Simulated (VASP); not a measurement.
Runs of VASP 6.6.1 on Pd. The structure is that of space group Fm-3m (No. 225), or close to it. The cells are those of the table. 

```tsv
task	cell	k mesh	smearing	gap on the mesh (eV)	pressure (GPa)	relaxed volume (Å³/atom)
relaxation of cell and atoms	relaxed from a = 2.815 Å, angles 60.0°, 1 atom	16 × 16 × 16	fermi-dirac 0.15 eV	none	0.0	(a)
single point	a = 2.818 Å, angles 60.0°, 1 atom	8 × 8 × 8	gaussian 0.1 eV	none	-0.1	-
single point	a = 2.815 Å, angles 60.0°, 1 atom	16 × 16 × 16	gaussian 0.1 eV	none	-0.1	-
relaxation of cell and atoms	relaxed from a = 2.770 Å, angles 60.0°, 1 atom	8 × 8 × 8	gaussian 0.1 eV	none	-0.1	15.83
```

Alike in all rows: level RPBE; potentials or basis VASP PAW PBE potentials, release 64 (Pd); no spin polarisation; cutoff (eV) 500.

Q: Estimate the missing entries.

A: (a) 15.82.

Caveats: the PAW data sets were made with another functional, which shifts forces and pressure a little.

A k mesh can miss the band edges, and the runs leave out spin-orbit coupling on Pd.

A gap of «none» marks levels without a gap at the run's occupations.

Wall times: RPBE single point (2 runs), 5.6 to 10 s each; RPBE cell relaxation (2 runs), 18 to 43 s each. They ran on one MPI rank of Intel Xeon (Emerald Rapids) or Intel Xeon 8481C. Launch command: `mpirun -np 1 vasp_std > vasp.out`. The times give a sense of scale, and aren't a controlled comparison. The hosts were shared, so the times are rough.
